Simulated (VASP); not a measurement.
# Hg3P2 (R-3m) in VASP: a series of runs, part 2 of 2

VASP 6.6.1.

## (4) Single point, PBE

This run uses another cell than the first one, of 32.65 Å³/atom.

Contents of INCAR:

```
PREC     = Accurate       # precision mode
ENCUT    = 550            # plane-wave cutoff, eV
EDIFF    = 1E-6           # SCF threshold, eV
ISMEAR   = 0              # smearing method
SIGMA    = 0.02           # smearing width, eV
LREAL    = F              # projectors in reciprocal space
LASPH    = T              # aspherical terms in the spheres
NELM     = 120            # most SCF steps
ALGO     = Normal         # electronic algorithm
ISIF     = 2              # what is computed and relaxed
LWAVE    = F              # write WAVECAR
LCHARG   = F              # write CHGCAR
GGA      = PE             # functional
NBANDS   = 43             # bands
GGA_COMPAT= F
```

Contents of KPOINTS:

```
regular mesh
0
Gamma
  6 6 6
```

Contents of POSCAR:

```
Hg3P2
1.0
    3.6187273446      2.0892732065      3.5992202581
   -3.6187273446      2.0892732065      3.5992202581
    0.0000000000     -4.1785464130      3.5992202581
Hg P
3 2
Direct
    0.5000000000      0.0000000000      0.0000000000
    0.0000000000      0.5000000000      0.0000000000
    0.0000000000      0.0000000000      0.5000000000
    0.2843539437      0.2843539437      0.2843539437
    0.7156460563      0.7156460563      0.7156460563
```

Potentials or basis: VASP PAW PBE potentials, release 64 (Hg_sv_GW, P).

Started as:

```
cat potpaw_PBE.64/Hg_sv_GW/POTCAR potpaw_PBE.64/P/POTCAR > POTCAR
mpirun -np 1 vasp_std > vasp.out
```

OUTCAR:

```text
PREC = Accurate
   ENCUT = 550
   EDIFF = 1E-6
   ISMEAR = 0
   LREAL = F
   LASPH = T
   NELM = 120
   ISIF = 2
   GGA = PE

 ion  position               nearest neighbor table
   1  0.500  0.000  0.000-   4 2.45   5 2.45
   2  0.000  0.500  0.000-   4 2.45   5 2.45
   3  0.000  0.000  0.500-   4 2.45   5 2.45
   4  0.284  0.284  0.284-   3 2.45   2 2.45   1 2.45
   5  0.716  0.716  0.716-   3 2.45   2 2.45   1 2.45

  LATTYP: Found a trigonal (rhomboedric) cell.
 ALAT       =     5.5149466536
 COS(alpha) =     0.1388890967

  Lattice vectors:

 A1 = (   3.6187273446,   2.0892732065,   3.5992202581)
 A2 = (  -3.6187273446,   2.0892732065,   3.5992202581)
 A3 = (   0.0000000000,  -4.1785464130,   3.5992202581)

Analysis of symmetry for initial positions (statically):
=====================================================================
 Subroutine PRICEL returns:
 Original cell was already a primitive cell.

 Routine SETGRP: Setting up the symmetry group for a
 trigonal (rhombohedral) supercell.

 Subroutine GETGRP returns: Found 12 space group operations
 (whereof 12 operations were pure point group operations)
 out of a pool of 12 trial point group operations.

The static configuration has the point symmetry D_3d.

Analysis of symmetry for dynamics (positions and initial velocities):
=====================================================================
 Subroutine PRICEL returns:
 Original cell was already a primitive cell.

 Routine SETGRP: Setting up the symmetry group for a
 trigonal (rhombohedral) supercell.

 Subroutine GETGRP returns: Found 12 space group operations
 (whereof 12 operations were pure point group operations)
 out of a pool of 12 trial point group operations.

The dynamic configuration has the point symmetry D_3d.

 Subroutine INISYM returns: Found 12 space group operations
 (whereof 12 operations are pure point group operations),
 and found     1 'primitive' translations

----------------------------------------------------------------------------------------

                                     Primitive cell

  volume of cell :     163.2716

  direct lattice vectors                    reciprocal lattice vectors
     3.618727345  2.089273207  3.599220258     0.138170122  0.079772557  0.092612652
    -3.618727345  2.089273207  3.599220258    -0.138170122  0.079772557  0.092612652
     0.000000000 -4.178546413  3.599220258     0.000000000 -0.159545115  0.092612652

  length of vectors
     5.514946654  5.514946654  5.514946654     0.184476955  0.184476955  0.184476955

  position of ions in fractional coordinates (direct lattice)
     0.500000000  1.000000000  0.000000000
     1.000000000  0.500000000  0.000000000
     0.000000000  0.000000000  0.500000000
     0.284353944  0.284353944  0.284353944
     0.715646056  0.715646056  0.715646056

  ion indices of the primitive-cell ions
   primitive index   ion index
                 1           1
                 2           2
                 3           3
                 4           4
                 5           5

----------------------------------------------------------------------------------------

 KPOINTS: regular mesh
[... 22 lines left out ...]

 Following reciprocal coordinates:
            Coordinates               Weight
  0.000000  0.000000  0.000000      1.000000
  0.166667 -0.000000  0.000000      6.000000
  0.333333  0.000000 -0.000000      6.000000
  0.500000  0.000000 -0.000000      3.000000
  0.166667  0.166667  0.000000      6.000000
  0.333333  0.166667  0.000000     12.000000
[... 16 lines left out ...]
  0.500000  0.500000  0.166667      6.000000
 -0.333333  0.500000  0.166667     12.000000
 [... further k-points ...]
   k-points           NKPTS =     32   k-points in BZ     NKDIM =     32   number of bands    NBANDS=     43
   number of dos      NEDOS =    301   number of ions     NIONS =      5
   total plane-waves  NPLWV =  74088
   dimension x,y,z NGX =    42 NGY =   42 NGZ =   42
   dimension x,y,z NGXF=    84 NGYF=   84 NGZF=   84
   ions per type =               3   2
   NGX,Y,Z   is equivalent  to a cutoff of  12.66, 12.66, 12.66 a.u.
   NGXF,Y,Z  is equivalent  to a cutoff of  25.32, 25.32, 25.32 a.u.
 SYSTEM =  unknown system
   PREC   = accura    normal or accurate (medium, high low for compatibility)
   ISTART =      0    job   : 0-new  1-cont  2-samecut
   ICHARG =      2    charge: 1-file 2-atom 10-const
   ISPIN  =      1    spin polarized calculation?
   LNONCOLLINEAR =      F non collinear calculations
   LSORBIT =      F    spin-orbit coupling
   LASPH  =      T    aspherical Exc in radial PAW
   ENCUT  =  550.0 eV  40.42 Ry    6.36 a.u.  10.55 10.55 10.55*2*pi/ulx,y,z
   NELM   =    120;   NELMIN=  2; NELMDL= -5     # of ELM steps
   EDIFF  = 0.1E-05   stopping-criterion for ELM
   LREAL  =      F    real-space projection
   EDIFFG = 0.1E-04   stopping-criterion for IOM
   NSW    =      0    number of steps for IOM
   IBRION =     -1    ionic relax: 0-MD 1-quasi-New 2-CG
   NFREE  =      0    steps in history (QN), initial steepest desc. (CG)
   ISIF   =      2    stress and relaxation
   ISYM   =      2    0-nonsym 1-usesym 2-fastsym
   POTIM  = 0.5000    time-step for ionic-motion
   TEBEG  =    0.0;   TEEND  =   0.0 temperature during run
   PSTRESS=    0.0 pullay stress
   NELECT =      70.0000    total number of electrons
   NUPDOWN=      -1.0000    fix difference up-down
   EMIN   =  10.00;   EMAX   =-10.00  energy-range for DOS
   EFERMI =   0.00;   METHOD = LEGACY
   ISMEAR =     0;   SIGMA  =   0.02  broadening in eV -4-tet -1-fermi 0-gaus
   EFERMI_NEDOS =   21; number of points for ismear=-14 and -15
   IALGO  =     38    algorithm
   IMIX   =      4    mixing-type and parameters
     AMIX     =   0.40;   BMIX     =  1.00
     AMIX_MAG =   1.60;   BMIX_MAG =  1.00
  volume/ion in A,a.u.               =      32.65       220.36
  Fermi-wavevector in a.u.,A,eV,Ry     =   1.234442  2.332757 20.733188  1.523846
  Thomas-Fermi vector in A             =   2.369132
   LORBIT       =      0    0 simple, 1 ext, 2 COOP (PROOUT), +10 PAW based schemes
   GGA     = PE    functional components
   LHFCALC =     F    Hartree Fock is set to
   AEXX    =    0.0000 exact exchange contribution
   IVDW    =     0    specifies the selected vdW correction
   LEPSILON=     F    determine dielectric tensor
   LRPA    =     F    only Hartree local field effects (RPA)
 non-spin polarized calculation
 Gauss-broadening in eV      SIGMA  =   0.02
  energy-cutoff  :      550.00
  volume of cell :      163.27
 maximum number of plane-waves:      4802
   NGX = 21   NGY = 21   NGZ = 21

 number of electron      69.9999987 magnetization

 Free energy of the ion-electron system (eV)
  ---------------------------------------------------
  ext. energy  EPLUGINS =         0.00000000
  ---------------------------------------------------
  free energy    TOTEN  =       -10.87901918 eV

  energy without entropy =      -10.87901918  energy(sigma->0) =      -10.87901918

 E-fermi :   1.9627     XC(G=0):  -8.4518

 val. band max:        1.7760321435   @ k =   0.5000   0.5000  -0.0000
 cond. band min:       3.5897156788   @ k =   0.0000   0.0000   0.0000
 fundamental gap:      1.8136835353
 Fermi energy:         1.9626952747

 k-point     1 :       0.0000    0.0000    0.0000
  band No.  band energies     occupation
      1    -112.6560      2.00000
      2    -112.6560      2.00000
      3    -112.6560      2.00000
      4     -61.0788      2.00000
      5     -61.0753      2.00000
      6     -61.0753      2.00000
[... 1093 lines left out ...]
     42       7.9489      0.00000
     43       8.2662      0.00000

 [... further k-points ...]

------------------------ aborting loop because EDIFF is reached ----------------------------------------

  FORCE on cell =-STRESS in cart. coord.  units (eV):
  Direction    XX          YY          ZZ          XY          YZ          ZX
  --------------------------------------------------------------------------------------
  -------------------------------------------------------------------------------------
  Total       -0.2088893     -0.2088893     -0.1822367      0.0000000      0.0000000     -0.0000000
  in kB       -2.0498212     -2.0498212     -1.7882807      0.0000000      0.0000000     -0.0000000
  external PRESSURE =      -1.9626410 kB  Pullay stress =       0.0000000 kB

 VOLUME and BASIS-vectors are now :
 -----------------------------------------------------------------------------
  energy-cutoff  :      550.00
  volume of cell :      163.27
      direct lattice vectors                 reciprocal lattice vectors
     3.618727345  2.089273207  3.599220258     0.138170122  0.079772557  0.092612652
    -3.618727345  2.089273207  3.599220258    -0.138170122  0.079772557  0.092612652
     0.000000000 -4.178546413  3.599220258     0.000000000 -0.159545115  0.092612652

 POSITION                                       TOTAL-FORCE (eV/Angst)
 -----------------------------------------------------------------------------------
      1.80936      1.04464      1.79961         0.000000     -0.000000     -0.000000
     -1.80936      1.04464      1.79961        -0.000000     -0.000000      0.000000
      0.00000     -2.08927      1.79961         0.000000     -0.000000     -0.000000
      0.00000      0.00000      3.07036         0.000000      0.000000     -0.009388
      0.00000      0.00000      7.72730         0.000000      0.000000      0.009388
 -----------------------------------------------------------------------------------
    total drift:                                0.000000      0.000000     -0.000000

  FREE ENERGIE OF THE ION-ELECTRON SYSTEM (eV)
  ---------------------------------------------------
  free  energy   TOTEN  =       -10.8790191763 eV

  energy  without entropy=      -10.8790191763  energy(sigma->0) =      -10.87901918
```

It took 8.7 min on 1 thread of AMD EPYC 7R43 (Zen 3), shared host; peak memory 0.34 GiB.

What came out:

```yaml
Free_energy: -10.8790 eV
Pressure: -0.2 GPa
Largest_force: 0.009 eV/Å
Band_gap_on_the_k_mesh: 1.81 eV (least direct gap 1.98 eV)
```

Forces on the atoms (eV/Å):
```
Hg   0.000  0.000  0.000
Hg   0.000  0.000  0.000
Hg   0.000  0.000  0.000
P    0.000  0.000 -0.009
P    0.000  0.000  0.009
```

Levels at points of the mesh, in eV from the valence-band top:
| k point | band 32 | band 33 | band 34 | band 35 | band 36 | band 37 | band 38 | band 39 |
| --- | --- | --- | --- | --- | --- | --- | --- | --- |
| (0.00, 0.00, 0.00) | -1.81 | -0.92 | -0.92 | -0.63 | 1.81 | 1.81 | 2.48 | 3.85 |
| (0.50, 0.00, 0.00) | -2.66 | -1.18 | -0.98 | -0.25 | 3.33 | 3.58 | 3.87 | 4.05 |
| (0.50, 0.50, 0.00) | -2.28 | -0.61 | -0.51 | 0.00 | 1.98 | 2.35 | 2.82 | 3.00 |
| (0.50, 0.50, 0.50) | -2.27 | -1.96 | -1.96 | -1.57 | 2.63 | 4.44 | 4.44 | 4.49 |

Caveat: spin-orbit coupling is left out, which moves the levels of the heavy elements. A k mesh can miss the band edges.

## (5) Overview

```tsv
task	potentials or basis	cell	cutoff (eV)	gap on the mesh (eV)	pressure (GPa)	largest force (eV/Å)
relaxation of shape and atoms at fixed volume	VASP PAW PBE potentials, release 64 (Hg, P)	relaxed from a = 5.259 Å, angles 84.7°, 5 atoms, atomic positions A	600	1.56	0.9	0.01
relaxation of shape and atoms at fixed volume	VASP PAW PBE potentials, release 64 (Hg, P)	relaxed from a = 5.324 Å, angles 84.0°, 5 atoms, atomic positions B	600	1.62	0.5	-
single point	VASP PAW PBE potentials, release 64 (Hg_sv_GW, P)	a = 5.515 Å, angles 82.0°, 5 atoms, atomic positions C	550	1.81	-0.2	0.01
```

Alike in all rows: level PBE; no spin polarisation; k mesh 6 × 6 × 6; smearing gaussian 0.02 eV.

Caveats: spin-orbit coupling is left out, which moves the levels of the heavy elements.

Absolute energies hang on the potentials; compare differences alone.
